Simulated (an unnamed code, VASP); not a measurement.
# In2O3: VASP beside the unnamed code

```
In O
1.0
     2.69465    1.55576    4.83647
    -2.69465    1.55576    4.83647
     0.00000   -3.11151    4.83647
In O
4 6
Cartesian
  0.0000 0.0000 5.1828
  0.0000 0.0000 2.0719
  0.0000 0.0000 9.3266
  0.0000 0.0000 12.4375
  -1.0967 1.5558 8.4638
  -0.7990 -1.7276 8.4638
  1.8957 0.1719 8.4638
  1.0967 -1.5558 6.0456
  0.7990 1.7276 6.0456
  -1.8957 -0.1719 6.0456
```

Alike in both runs: task single point; functional PBE; k mesh 6 × 6 × 6; occupations gaussian, width 0.05 eV; no spin polarisation.

|  | VASP | unnamed code |
| --- | --- | --- |
| version | VASP 6.6.1 | unnamed code |
| potentials or method | VASP PAW PBE potentials, release 64 (In_d, O) | scalar-relativistic, plane waves, PAW |
| plane-wave cutoff (eV) | 600 | 520 |
| valence electrons in the cell | 88 | 88 |

```csv
,VASP,unnamed code,unnamed code less VASP
gap on the k mesh at the Fermi level (eV),1.52,1.53,+0.008
least direct gap on the mesh (eV),1.52,1.53,+0.008
pressure (GPa),16.8,16.3,-0.50
"traceless stress, the component that is largest in VASP (GPa)",-3.76,-3.65,+0.117
rms of the force components (eV/Å),0.033,0.028,-0.0051
```

Atom by atom the forces differ by 0.006 eV/Å (rms over components). With one functional, cell and mesh, what is left measures potentials, basis and numerics.

Run times:

- unnamed code: 7.8 s of wall time on 2 threads of an Intel Xeon Platinum 8375C (Ice Lake), started by `dft run input.yaml --threads 2 --pin off --max-ram 4096MiB --backend cpu --events-out ev --progress --plain --runs-dir out`.

Each run was timed once on a shared host, so it is rough. A time includes anything else that the run computed. The unnamed code was a development build. These times show the scale of the cost.
